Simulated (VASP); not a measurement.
Crystal: CdBiO4.

```
CELL_PARAMETERS angstrom
0.00000 3.69082 3.69082
3.69082 0.00000 3.69082
3.69082 3.69082 0.00000
ATOMIC_POSITIONS crystal
Cd 0.00000 0.00000 0.00000
Bi 0.25000 0.25000 0.25000
O 0.62499 0.62499 0.12503
O 0.62499 0.62499 0.62499
O 0.62499 0.12503 0.62499
O 0.12503 0.62499 0.62499
```

The cell was generated, and may not be a known phase.

```yaml
Program: VASP 6.6.1
Task: relaxation of cell and atoms
Functional: PBE
Potentials_or_basis: VASP PAW PBE potentials, release 64 (Cd, Bi_d, O)
Cutoff: 600 eV
k_mesh: 4 × 4 × 4
Occupations: gaussian, width 0.1 eV
Spin: no spin polarisation
```

At the start: pressure -16.0 GPa; volume 16.76 Å³/atom.

Question: How do energy, volume and symmetry change on relaxing?

Answer: Over 5 steps the energy falls by 273.9 meV/atom and the volume is 12.65 Å³/atom (-24.5 %); space group F-43m (No. 216, to 0.1 Å) before and after.

Step by step:
| step | energy change (eV) | largest force (eV/Å) | pressure (GPa) | volume (Å³) |
| --- | --- | --- | --- | --- |
| 1 | 0.0000 | 0.0282 | -16.04 | 100.55 |
| 2 | -1.6196 | 0.0563 | -3.13 | 78.06 |
| 3 | -1.6426 | 0.0599 | -0.18 | 75.89 |
| 4 | -1.6422 | 0.0607 | 0.49 | 75.44 |
| 5 | -1.6432 | 0.0266 | -0.16 | 75.87 |

Final structure:
```cif
data_structure
_symmetry_space_group_name_H-M 'P 1'
_symmetry_Int_Tables_number 1
_cell_length_a 4.7519
_cell_length_b 4.7519
_cell_length_c 4.7519
_cell_angle_alpha 60.000
_cell_angle_beta 60.000
_cell_angle_gamma 60.000
_cell_volume 75.87
loop_
_atom_site_label
_atom_site_type_symbol
_atom_site_fract_x
_atom_site_fract_y
_atom_site_fract_z
_atom_site_occupancy
Cd1 Cd 0.00000 0.00000 0.00000 1
Bi1 Bi 0.25000 0.25000 0.25000 1
O1 O 0.62537 0.62537 0.12389 1
O2 O 0.62537 0.62537 0.62537 1
O3 O 0.62537 0.12389 0.62537 1
O4 O 0.12389 0.62537 0.62537 1
```

Caveat: the k points lie up to 0.40 Å⁻¹ apart in the final cell, too coarse for converged energies and pressures of a metal; the volume moved by over 15 % at a fixed basis, so the end points are rough; an odd number of electrons without spin polarisation forces a metal; a magnetic or distorted state may lie lower.

The PBE cell relaxation behind this (6 atoms in its input) needed 2.8 min (wall time) on one MPI rank of Intel Xeon 8481C. Launch command: `mpirun -np 1 vasp_std > vasp.out`. The host was shared with other jobs, which can slow a run.
